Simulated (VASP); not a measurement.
Write the native input for VASP 6.6.1 that does the following.

| Quantity | Value |
| --- | --- |
| Task | single point |
| Functional | PBEsol |
| Potentials or basis | VASP PAW PBE potentials, release 64 (S, Ti_sv) |
| Cutoff | 400 eV |
| k mesh | 12 × 12 × 1 |
| Occupations | gaussian, width 0.04 eV |
| Spin | no spin polarisation |
| Dipole correction | yes |
| Further INCAR settings | ALGO = Normal; EDIFF = 1e-06; NBANDS = 19; NELMDL = -8 |

The structure of TiS2 lies in POSCAR:

```
TiS2
1.0
    3.3554765203      0.0000000000      0.0000000000
   -1.6777382602      2.9059279084      0.0000000000
    0.0000000000      0.0000000000     24.4200000000
S Ti
2 1
Direct
    0.3333333333      0.6666666667      0.5744894657
    0.0000000000      0.0000000000      0.6915513049
    0.6666666667      0.3333333333      0.6331041893
```

The input as run:

INCAR

```
SYSTEM = TiS2
PREC = Accurate
ENCUT = 400
EDIFF = 1E-6
ISMEAR = 0
SIGMA = 0.04
LREAL = .False.
LASPH = .True.
NELM = 120
ALGO = Normal
ISIF = 2
LWAVE = .False.
LCHARG = .False.
LDIPOL = .True.
IDIPOL = 3
DIPOL = 0.5 0.5 0.633
GGA = PS
NBANDS = 19
GGA_COMPAT = .False.
NELMDL = -8
```

KPOINTS

```
regular mesh
0
Gamma
  12 12 1
  0 0 0
```

Potentials or basis: VASP PAW PBE potentials, release 64 (S, Ti_sv).

Command:

```console
$ cat potpaw_PBE.64/S/POTCAR potpaw_PBE.64/Ti_sv/POTCAR > POTCAR
$ mpirun -np 1 vasp_std > vasp.out
```

It gave:

```
Largest force          : 0.094 eV/Å
Band gap on the k mesh : zero (bands 12 and 13 overlap by 0.17 eV)
```

Caveat: the PAW data sets were made with another functional, which shifts forces and pressure a little.

It took 2.8 min on 1 thread of Intel Xeon 8481C, with other jobs on the host, peak memory 0.3 GiB.
